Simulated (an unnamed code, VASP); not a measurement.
# One calculation of MgI2, two programs

```
Mg I
1.0
     1.99707    1.15301    7.28108
    -1.99707    1.15301    7.28108
     0.00000   -2.30601    7.28108
Mg I
1 2
Cartesian
  0.0000 0.0000 -0.0002
  0.0000 0.0000 9.1287
  0.0000 0.0000 5.4337
```

Change from the starting cell: epitaxial_xy strain -1.5%.

Alike in both runs: task single point; functional r2SCAN; k mesh 8 × 8 × 8; no spin polarisation.

|  | VASP | unnamed code |
| --- | --- | --- |
| version | VASP 6.6.1 | unnamed code |
| potentials or method | VASP PAW PBE potentials, release 64 (Mg, I) | plane waves, PAW |
| plane-wave cutoff (eV) | 520 | 500 |
| occupations | gaussian, width 0.01 eV | fixed |
| valence electrons in the cell | 16 | 44 |

```csv
,VASP,unnamed code,unnamed code less VASP
gap on the k mesh at the Fermi level (eV),3.13,3.15,+0.023
pressure (GPa),1.4,1.5,+0.12
"traceless stress, the component that is largest in VASP (GPa)",-0.83,-0.83,+0.006
rms of the force components (eV/Å),0.021,0.012,-0.0083
```

VASP's potentials were made for PBE, not for r2SCAN. Atom by atom the forces differ by 0.008 eV/Å (rms over components). VASP's potentials hold 16 valence electrons a cell and the unnamed code's 44, so a difference there can come from the potentials and not from the codes.

Spin-orbit coupling is off throughout.
